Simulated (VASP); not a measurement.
# Ir (P4/mmm) in VASP: further runs

Ir is run at these levels: PBE; tasks: single point, relaxation of cell and atoms.

Program: VASP 6.6.1. These are calculated values, not measurements. Logs are shortened: lines on timing, memory, paths and dates and some standing lists are left out, and cuts for length are marked.

### 1 The cell of the first run

The typed cell holds 4 atoms: a = 2.572 Å, b = 5.140 Å, c = 5.140 Å, α = 90.00°, β = 90.00°, γ = 90.00°.

This isn't the form of Ir at room conditions, which is fcc.

### 2 Single point, PBE

File INCAR:

```
PREC     = Accurate       # precision mode
ENCUT    = 520            # plane-wave cutoff, eV
EDIFF    = 1E-6           # SCF threshold, eV
ISMEAR   = 0              # smearing method
SIGMA    = 0.2            # smearing width, eV
LREAL    = False          # projectors in reciprocal space
LASPH    = True           # aspherical terms in the spheres
NELM     = 100            # most SCF steps
ALGO     = Normal         # electronic algorithm
ISIF     = 2              # what is computed and relaxed
LWAVE    = False          # write WAVECAR
LCHARG   = False          # write CHGCAR
GGA      = PE             # functional
NBANDS   = 26             # bands
```

File KPOINTS:

```
Automatic mesh
0
Gamma
  8 4 4
```

File POSCAR:

```
Ir
1.0
    0.0000000000      0.0000000000      2.5717412475
    5.1402264780      0.0000000000      0.0000000000
    0.0000000000      5.1402264780      0.0000000000
Ir
4
Direct
    0.0000000000      0.2500000000      0.2500000000
    0.0000000000      0.2500000000      0.7500000000
    0.0000000000      0.7500000000      0.2500000000
    0.0000000000      0.7500000000      0.7500000000
```

Potentials or basis: VASP PAW PBE potentials, release 64 (Ir).

On the command line:

```console
cat potpaw_PBE.64/Ir/POTCAR > POTCAR
mpirun -np 1 vasp_std > vasp.out
```

OUTCAR:

```text
PREC = Accurate
   ENCUT = 520
   EDIFF = 1E-6
   ISMEAR = 0
   LREAL = False
   LASPH = True
   NELM = 100
   ISIF = 2
   GGA = PE

 ion  position               nearest neighbor table
   1  0.000  0.250  0.250-   2 2.57   3 2.57   2 2.57   3 2.57
   2  0.000  0.250  0.750-   1 2.57   4 2.57   1 2.57   4 2.57
   3  0.000  0.750  0.250-   1 2.57   4 2.57   4 2.57   1 2.57
   4  0.000  0.750  0.750-   2 2.57   3 2.57   3 2.57   2 2.57

  LATTYP: Found a simple tetragonal cell.
 ALAT       =     5.1402264780
 C/A-ratio  =     0.5003167192

  Lattice vectors:

 A1 = (   5.1402264780,   0.0000000000,   0.0000000000)
 A2 = (   0.0000000000,   5.1402264780,   0.0000000000)
 A3 = (   0.0000000000,   0.0000000000,   2.5717412475)

Analysis of symmetry for initial positions (statically):
=====================================================================
 Subroutine PRICEL returns following result:

  LATTYP: Found a simple tetragonal cell.
 ALAT       =     2.5701132390
 C/A-ratio  =     1.0006334384

  Lattice vectors:

 A1 = (   2.5701132390,   0.0000000000,   0.0000000000)
 A2 = (   0.0000000000,   2.5701132390,   0.0000000000)
 A3 = (   0.0000000000,   0.0000000000,   2.5717412475)

   4 primitive cells build up your supercell.

 Routine SETGRP: Setting up the symmetry group for a
 simple tetragonal supercell.

 Subroutine GETGRP returns: Found 16 space group operations
 (whereof 16 operations were pure point group operations)
 out of a pool of 16 trial point group operations.

The static configuration has the point symmetry D_4h.

Analysis of symmetry for dynamics (positions and initial velocities):
=====================================================================
 Subroutine PRICEL returns following result:

  LATTYP: Found a simple tetragonal cell.
 ALAT       =     2.5701132390
 C/A-ratio  =     1.0006334384

  Lattice vectors:

 A1 = (   2.5701132390,   0.0000000000,   0.0000000000)
 A2 = (   0.0000000000,   2.5701132390,   0.0000000000)
 A3 = (   0.0000000000,   0.0000000000,   2.5717412475)

   4 primitive cells build up your supercell.

 Routine SETGRP: Setting up the symmetry group for a
 simple tetragonal supercell.

 Subroutine GETGRP returns: Found 16 space group operations
 (whereof 16 operations were pure point group operations)
 out of a pool of 16 trial point group operations.

The dynamic configuration has the point symmetry D_4h.

 Subroutine INISYM returns: Found 16 space group operations
 (whereof 16 operations are pure point group operations),
 and found     4 'primitive' translations

----------------------------------------------------------------------------------------

                                     Primitive cell

  volume of cell :      16.9876

  direct lattice vectors                    reciprocal lattice vectors
     2.570113239  0.000000000  0.000000000     0.389087914  0.000000000  0.000000000
     0.000000000  2.570113239  0.000000000     0.000000000  0.389087914  0.000000000
     0.000000000  0.000000000  2.571741247     0.000000000  0.000000000  0.388841607

  length of vectors
     2.570113239  2.570113239  2.571741247     0.389087914  0.389087914  0.388841607

  position of ions in fractional coordinates (direct lattice)
     0.500000000  0.500000000  0.000000000

  ion indices of the primitive-cell ions
   primitive index   ion index
                 1           1

----------------------------------------------------------------------------------------

 KPOINTS: Automatic mesh

Automatic generation of k-mesh.
 Grid dimensions read from file:
 generate k-points for:    8    4    4

 Generating k-lattice:

  Cartesian coordinates                     Fractional coordinates (reciprocal lattice)
     0.000000000  0.000000000  0.048605201     0.125000000  0.000000000  0.000000000
     0.048635989  0.000000000  0.000000000     0.000000000  0.250000000  0.000000000
     0.000000000  0.048635989  0.000000000     0.000000000  0.000000000  0.250000000

  Length of vectors
     0.048605201  0.048635989  0.048635989

  Shift w.r.t. Gamma in fractional coordinates (k-lattice)
     0.000000000  0.000000000  0.000000000

 Subroutine IBZKPT returns following result:
 ===========================================

 Found     30 irreducible k-points:

 Following reciprocal coordinates:
            Coordinates               Weight
  0.000000  0.000000  0.000000      1.000000
  0.125000  0.000000  0.000000      2.000000
  0.250000  0.000000  0.000000      2.000000
  0.375000  0.000000  0.000000      2.000000
  0.500000  0.000000  0.000000      1.000000
  0.000000  0.250000  0.000000      4.000000
[... 16 lines left out ...]
  0.250000  0.500000  0.250000      8.000000
  0.375000  0.500000  0.250000      8.000000
 [... further k-points ...]
   k-points           NKPTS =     30   k-points in BZ     NKDIM =     30   number of bands    NBANDS=     26
   number of dos      NEDOS =    301   number of ions     NIONS =      4
   total plane-waves  NPLWV =  32000
   dimension x,y,z NGX =    20 NGY =   40 NGZ =   40
   dimension x,y,z NGXF=    40 NGYF=   80 NGZF=   80
   ions per type =               4
   NGX,Y,Z   is equivalent  to a cutoff of  12.93, 12.94, 12.94 a.u.
   NGXF,Y,Z  is equivalent  to a cutoff of  25.86, 25.87, 25.87 a.u.
 SYSTEM =  unknown system
   PREC   = accura    normal or accurate (medium, high low for compatibility)
   ISTART =      0    job   : 0-new  1-cont  2-samecut
   ICHARG =      2    charge: 1-file 2-atom 10-const
   ISPIN  =      1    spin polarized calculation?
   LNONCOLLINEAR =      F non collinear calculations
   LSORBIT =      F    spin-orbit coupling
   LASPH  =      T    aspherical Exc in radial PAW
   ENCUT  =  520.0 eV  38.22 Ry    6.18 a.u.   4.78  9.56  9.56*2*pi/ulx,y,z
   NELM   =    100;   NELMIN=  2; NELMDL= -5     # of ELM steps
   EDIFF  = 0.1E-05   stopping-criterion for ELM
   LREAL  =      F    real-space projection
   EDIFFG = 0.1E-04   stopping-criterion for IOM
   NSW    =      0    number of steps for IOM
   IBRION =     -1    ionic relax: 0-MD 1-quasi-New 2-CG
   NFREE  =      0    steps in history (QN), initial steepest desc. (CG)
   ISIF   =      2    stress and relaxation
   ISYM   =      2    0-nonsym 1-usesym 2-fastsym
   POTIM  = 0.5000    time-step for ionic-motion
   TEBEG  =    0.0;   TEEND  =   0.0 temperature during run
   PSTRESS=    0.0 pullay stress
   NELECT =      36.0000    total number of electrons
   NUPDOWN=      -1.0000    fix difference up-down
   EMIN   =  10.00;   EMAX   =-10.00  energy-range for DOS
   EFERMI =   0.00;   METHOD = LEGACY
   ISMEAR =     0;   SIGMA  =   0.20  broadening in eV -4-tet -1-fermi 0-gaus
   EFERMI_NEDOS =   21; number of points for ismear=-14 and -15
   IALGO  =     38    algorithm
   IMIX   =      4    mixing-type and parameters
     AMIX     =   0.40;   BMIX     =  1.00
     AMIX_MAG =   1.60;   BMIX_MAG =  1.00
  volume/ion in A,a.u.               =      16.99       114.64
  Fermi-wavevector in a.u.,A,eV,Ry     =   1.324682  2.503287 23.875275  1.754783
  Thomas-Fermi vector in A             =   2.454199
   LORBIT       =      0    0 simple, 1 ext, 2 COOP (PROOUT), +10 PAW based schemes
   GGA     = PE    functional components
   LHFCALC =     F    Hartree Fock is set to
   AEXX    =    0.0000 exact exchange contribution
   IVDW    =     0    specifies the selected vdW correction
   LEPSILON=     F    determine dielectric tensor
   LRPA    =     F    only Hartree local field effects (RPA)
 non-spin polarized calculation
 Gauss-broadening in eV      SIGMA  =   0.20
  energy-cutoff  :      520.00
  volume of cell :       67.95
 maximum number of plane-waves:      1882
 NGX is ok and might be reduce to    20

 number of electron      35.9999999 magnetization

 Free energy of the ion-electron system (eV)
  ---------------------------------------------------
  ext. energy  EPLUGINS =         0.00000000
  ---------------------------------------------------
  free energy    TOTEN  =       -31.69011733 eV

  energy without entropy =      -31.59754487  energy(sigma->0) =      -31.64383110

 E-fermi :   7.5660     XC(G=0): -12.7434

 val. band max:        7.5451156582   @ k =   0.2500   0.5000   0.0000
 cond. band min:       7.5749651863   @ k =   0.0000   0.5000   0.2500
 fundamental gap:      0.0298495281
 Fermi energy:         7.5660308135

 k-point     1 :       0.0000    0.0000    0.0000
  band No.  band energies     occupation
      1      -1.6583      2.00000
      2       1.0867      2.00000
      3       1.2913      2.00000
      4       1.2913      2.00000
      5       1.4976      2.00000
      6       1.5025      2.00000
[... 18 lines left out ...]
     25      11.9525      0.00000
     26      13.2978      0.00000

 k-point     2 :       0.1250    0.0000    0.0000
  band No.  band energies     occupation
      1      -1.1990      2.00000
      2       1.2440      2.00000
      3       1.5950      2.00000
      4       1.7160      2.00000
      5       1.7160      2.00000
      6       1.9733      2.00000
[... 18 lines left out ...]
     25      13.1787      0.00000
     26      13.3129      0.00000

 k-point     3 :       0.2500    0.0000    0.0000
  band No.  band energies     occupation
      1      -0.1509      2.00000
      2       1.6520      2.00000
      3       1.8394      2.00000
      4       2.2161      2.00000
      5       2.2161      2.00000
      6       2.6108      2.00000
[... 18 lines left out ...]
     25      13.2993      0.00000
     26      15.4079      0.00000

 k-point     4 :       0.3750    0.0000    0.0000
  band No.  band energies     occupation
      1       0.8532      2.00000
      2       1.4857      2.00000
      3       1.4857      2.00000
      4       2.0984      2.00000
      5       2.1097      2.00000
      6       2.5905      2.00000
[... 18 lines left out ...]
     25      12.9891      0.00000
     26      14.3283      0.00000

 k-point     5 :       0.5000    0.0000    0.0000
  band No.  band energies     occupation
      1       1.0910      2.00000
      2       1.0910      2.00000
      3       1.2831      2.00000
      4       2.2104      2.00000
      5       2.3177      2.00000
      6       2.3266      2.00000
[... 18 lines left out ...]
     25      11.9452      0.00000
     26      13.2771      0.00000

 k-point     6 :       0.0000    0.2500    0.0000
  band No.  band energies     occupation
      1      -1.1976      2.00000
      2       0.8599      2.00000
      3       1.4822      2.00000
      4       1.5992      2.00000
      5       1.7217      2.00000
      6       1.9710      2.00000
[... 427 lines left out ...]
 k-point    21 :       0.0000    0.5000    0.2500
  band No.  band energies     occupation
      1       0.3118      2.00000
      2       0.3118      2.00000
      3       1.8667      2.00000
      4       1.8667      2.00000
      5       2.2285      2.00000
      6       2.2285      2.00000
[... 18 lines left out ...]
     25      15.5598      0.00000
     26      15.5598      0.00000

 k-point    22 :       0.1250    0.5000    0.2500
  band No.  band energies     occupation
      1       0.8127      2.00000
      2       0.8127      2.00000
      3       2.3957      2.00000
      4       2.3957      2.00000
      5       2.5813      2.00000
      6       2.5813      2.00000
[... 18 lines left out ...]
     25      16.2496      0.00000
     26      16.2496      0.00000

 k-point    23 :       0.2500    0.5000    0.2500
  band No.  band energies     occupation
      1       1.7191      2.00000
      2       1.7191      2.00000
      3       2.7004      2.00000
      4       2.7004      2.00000
      5       3.2577      2.00000
      6       3.2577      2.00000
[... 18 lines left out ...]
     25      17.6584      0.00000
     26      17.6584      0.00000

 k-point    24 :       0.3750    0.5000    0.2500
  band No.  band energies     occupation
      1       2.2895      2.00000
      2       2.2895      2.00000
      3       2.3930      2.00000
      4       2.3930      2.00000
      5       3.1809      2.00000
      6       3.1809      2.00000
[... 18 lines left out ...]
     25      16.2367      0.00000
     26      16.2367      0.00000

 [... further k-points ...]

------------------------ aborting loop because EDIFF is reached ----------------------------------------

  FORCE on cell =-STRESS in cart. coord.  units (eV):
  Direction    XX          YY          ZZ          XY          YZ          ZX
  --------------------------------------------------------------------------------------
  -------------------------------------------------------------------------------------
  Total       -0.2304085     -0.2304085     -0.3108650      0.0000000      0.0000000      0.0000000
  in kB       -5.4327192     -5.4327192     -7.3297738      0.0000000      0.0000000      0.0000000
  external PRESSURE =      -6.0650707 kB  Pullay stress =       0.0000000 kB

 VOLUME and BASIS-vectors are now :
 -----------------------------------------------------------------------------
  energy-cutoff  :      520.00
  volume of cell :       67.95
      direct lattice vectors                 reciprocal lattice vectors
     0.000000000  0.000000000  2.571741247     0.000000000  0.000000000  0.388841607
     5.140226478  0.000000000  0.000000000     0.194543957  0.000000000  0.000000000
     0.000000000  5.140226478  0.000000000     0.000000000  0.194543957  0.000000000

 POSITION                                       TOTAL-FORCE (eV/Angst)
 -----------------------------------------------------------------------------------
      1.28506      1.28506      0.00000         0.000000      0.000000     -0.000000
      1.28506      3.85517      0.00000         0.000000     -0.000000      0.000000
      3.85517      1.28506      0.00000         0.000000      0.000000     -0.000000
      3.85517      3.85517      0.00000        -0.000000     -0.000000      0.000000
 -----------------------------------------------------------------------------------
    total drift:                               -0.000000     -0.000000     -0.000000

  FREE ENERGIE OF THE ION-ELECTRON SYSTEM (eV)
  ---------------------------------------------------
  free  energy   TOTEN  =       -31.6901173278 eV

  energy  without entropy=      -31.5975448747  energy(sigma->0) =      -31.64383110
```

It took 17 s on 1 thread of Intel Xeon 6975P-C (Granite Rapids), shared host; peak memory 0.19 GiB.

Results:

```yaml
Free_energy: -31.6901 eV
Pressure: -0.6 GPa
Band_gap_on_the_k_mesh: zero (bands 18 and 19 overlap by 4.90 eV)
```

Levels at points of the mesh, in eV from the Fermi level:
| k point | band 16 | band 17 | band 18 | band 19 | band 20 | band 21 |
| --- | --- | --- | --- | --- | --- | --- |
| (0.00, 0.00, 0.00) | -1.01 | -1.01 | 1.16 | 1.16 | 1.17 | 1.44 |
| (0.50, 0.00, 0.00) | -1.02 | 1.44 | 3.18 | 3.18 | 3.37 | 3.38 |
| (0.00, 0.50, 0.00) | -0.37 | -0.36 | -0.36 | 0.07 | 0.07 | 1.30 |
| (0.50, 0.50, 0.00) | -1.31 | 0.07 | 0.07 | 2.42 | 2.42 | 3.28 |
| (0.00, 0.50, 0.50) | -1.56 | -0.28 | -0.28 | -0.28 | -0.28 | -0.03 |
| (0.50, 0.50, 0.50) | -2.34 | -0.83 | -0.83 | -0.83 | -0.83 | 5.48 |

Caveat: spin-orbit coupling is left out, which moves the levels of the heavy elements.

### 3 Single point, PBE

File INCAR:

```
PREC = Accurate ; ENCUT = 520
EDIFF = 1E-6 ; ISMEAR = 0
SIGMA = 0.1 ; LREAL = False
LASPH = True ; NELM = 80
ALGO = Fast ; ISIF = 2
LWAVE = False ; LCHARG = False
GGA = PE ; NBANDS = 10
```

File KPOINTS:

```
regular mesh
0
Gamma
  22 22 20
```

File POSCAR:

```
Ir
1.0
    2.5701132390      0.0000000000      0.0000000000
    0.0000000000      2.5701132390      0.0000000000
    0.0000000000      0.0000000000      2.5717412475
Ir
1
Direct
    0.5000000000      0.5000000000      0.0000000000
```

Potentials or basis: VASP PAW PBE potentials, release 64 (Ir).

On the command line:

```console
cat potpaw_PBE.64/Ir/POTCAR > POTCAR
mpirun -np 1 vasp_std > vasp.out
```

Run time: 42 s. Hardware: 1 thread of Intel Xeon 6975P-C (Granite Rapids), shared host; peak memory 0.26 GiB.

Results (log left out):

```yaml
Free_energy: -7.8625 eV
Pressure: 0.1 GPa
Band_gap_on_the_k_mesh: zero (an odd number of electrons rules out a gap without spin polarisation)
```

Levels at points of the mesh, in eV from the Fermi level:
| k point | band 1 | band 2 | band 3 | band 4 | band 5 | band 6 | band 7 | band 8 |
| --- | --- | --- | --- | --- | --- | --- | --- | --- |
| (0.00, 0.00, 0.00) | -9.08 | -5.92 | -5.91 | 1.29 | 1.29 | 1.29 | 15.57 | 15.60 |
| (0.50, 0.00, 0.00) | -6.12 | -5.20 | -1.44 | -1.44 | -0.87 | 1.56 | 5.87 | 16.36 |
| (0.50, 0.50, 0.00) | -6.34 | -4.65 | -0.93 | -0.93 | 3.33 | 4.53 | 4.53 | 11.29 |
| (0.00, 0.00, 0.50) | -6.13 | -5.21 | -1.43 | -1.43 | -0.87 | 1.56 | 5.86 | 16.37 |
| (0.50, 0.00, 0.50) | -6.34 | -4.67 | -0.92 | -0.91 | 3.33 | 4.52 | 4.53 | 11.27 |
| (0.50, 0.50, 0.50) | -5.11 | -5.10 | -5.10 | 3.51 | 3.52 | 9.33 | 10.74 | 10.74 |

Caveat: spin-orbit coupling is left out, which moves the levels of the heavy elements.

### 4 Relaxation of cell and atoms, PBE

File INCAR:

```
ALGO = Fast
EDIFF = 1E-6
EDIFFG = -0.01
ENCUT = 600
GGA = PE
IBRION = 2
ISIF = 3
ISMEAR = 0
LASPH = True
LCHARG = False
LREAL = False
LWAVE = False
NELM = 60
NSW = 100
PREC = Accurate
SIGMA = 0.1
```

File KPOINTS:

```
k-points
0
Gamma
  22 22 20
```

File POSCAR:

```
Ir
1.0
    2.5464522703      0.0000000000      0.0000000000
    0.0000000000      2.5464522703      0.0000000000
    0.0000000000      0.0000000000      2.6251627661
Ir
1
Direct
    0.5000000000      0.5000000000      0.0000000000
```

On the command line:

```console
cat potpaw_PBE.64/Ir/POTCAR > POTCAR
mpirun -np 1 vasp_std > vasp.out
```

Wall time 2.3 min (1 thread of Intel Xeon 6975P-C (Granite Rapids), shared host); peak memory 0.3 GiB.

It converged, with:

```yaml
Free_energy: -7.8626 eV
Relaxed_volume: 17.00 Å³/atom
Relaxed_cell: a = 2.571 Å, b = 2.571 Å, c = 2.573 Å, α = 90.00°, β = 90.00°, γ = 90.00°
Space_group_after_relaxing_to_0.1_Å: Pm-3m (No. 221)
Energy_gained_by_relaxing: 10.8 meV/atom
Ionic_steps: 6
Pressure_after_relaxing: 0.0 GPa
Band_gap_on_the_k_mesh: zero (an odd number of electrons rules out a gap without spin polarisation)
```

The path:
```csv
step,energy change (eV),largest force (eV/Å),pressure (GPa),volume (Å³)
1,0.0000,0.0000,0.19,17.02
2,-0.0046,0.0000,-0.49,17.06
3,-0.0107,0.0000,-0.63,17.04
4,-0.0107,0.0000,-0.60,17.04
5,-0.0103,0.0000,1.48,16.90
6,-0.0108,0.0000,0.01,17.00
```

Final structure:
```yaml
crystal:
  lattice:
    - [2.57054, 0.00000, 0.00000]
    - [0.00000, 2.57054, 0.00000]
    - [0.00000, 0.00000, 2.57292]
  atoms:
    - { symbol: Ir, position: [0.50000, 0.50000, 0.00000] }
```

Levels at points of the mesh, in eV from the Fermi level:
```csv
k point,band 2,band 3,band 4,band 5,band 6,band 7
"(0.00, 0.00, 0.00)",-5.91,-5.90,1.29,1.29,1.29,15.56
"(0.50, 0.00, 0.00)",-5.19,-1.44,-1.43,-0.87,1.56,5.87
"(0.50, 0.50, 0.00)",-4.64,-0.93,-0.93,3.33,4.53,4.53
"(0.00, 0.00, 0.50)",-5.20,-1.42,-1.42,-0.87,1.56,5.84
"(0.50, 0.00, 0.50)",-4.67,-0.92,-0.91,3.32,4.52,4.53
"(0.50, 0.50, 0.50)",-5.09,-5.09,3.51,3.52,9.33,10.73
```

Caveat: spin-orbit coupling is left out, which moves the levels of the heavy elements.

### 5 The runs side by side

```tsv
task	cell	k mesh	cutoff (eV)	smearing	gap on the mesh (eV)	pressure (GPa)
single point	a = 2.572, b = 5.140, c = 5.140 Å, 4 atoms, atomic positions A	8 × 4 × 4	520	gaussian 0.2 eV	none	-0.6
single point	a = 2.570, b = 2.570, c = 2.572 Å, 1 atom, atomic positions B	22 × 22 × 20	520	gaussian 0.1 eV	none	0.1
relaxation of cell and atoms	relaxed from a = 2.546, b = 2.546, c = 2.625 Å, 1 atom, atomic positions B	22 × 22 × 20	600	gaussian 0.1 eV	none	0.0
```

Alike in all rows: level PBE; potentials or basis VASP PAW PBE potentials, release 64 (Ir); no spin polarisation.

Caveats: spin-orbit coupling is left out, which moves the levels of the heavy elements.

Total energies depend on the potentials used, so only differences within one code and one set of settings carry meaning.

The gap in the log of VASP goes by the Fermi energy; the results here count the filled bands.